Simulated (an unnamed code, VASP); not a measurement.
**Two plane-wave programs on RhCl**

```xyz
2
Lattice="3.4134 0.0000 0.0000 0.0000 3.4134 0.0000 0.0000 0.0000 3.4134" Properties=species:S:1:pos:R:3 pbc="T T T"
Rh    0.0000    0.0000    0.0000
Cl    1.7067    1.7067    1.7067
```

Alike in both runs: task relaxation of cell and atoms; functional PBE; k mesh 6 × 6 × 6; occupations gaussian, width 0.1 eV; collinear spin.

```csv
,VASP,unnamed code
version,VASP 6.6.1,unnamed code
potentials or method,"VASP PAW PBE potentials, release 64 (Rh_pv, Cl), cutoff 600 eV","scalar-relativistic, plane waves, PAW"
valence electrons in the cell,22,24
```

The unnamed code gave:

- gap on the k mesh at the Fermi level, each at its own relaxed structure (eV): none
- net moment per atom (μB): 0.00
- relaxed volume (Å³/atom): 15.45
- relaxed cell length with the largest relative difference (Å): 3.138

Estimate VASP's values.

gap on the k mesh at the Fermi level, each at its own relaxed structure (eV): none; net moment per atom (μB): 0.00; relaxed volume (Å³/atom): 15.46; relaxed cell length with the largest relative difference (Å): 3.139.

A gap of «none» marks a metal or a gap that the smearing closes. VASP's potentials hold 22 valence electrons a cell and the unnamed code's 24, so a difference there can come from the potentials and not from the codes. The unnamed code's warnings: seeded moment not kept.

Noted on VASP's run: the volume moved by over 15 %.

Time and hardware:

- unnamed code: 25 s of wall time on 1 thread of an Arm Neoverse N1, started by `dft run input.yaml --threads 1 --pin off --max-ram 2560MiB --backend cpu --events-out ev --progress --plain --runs-dir out`.

Each run was timed once on a host shared with other jobs, which can slow it. The unnamed code's time covers its whole relaxation, of 6 steps. The unnamed code was a development build. These times show the scale of the cost.
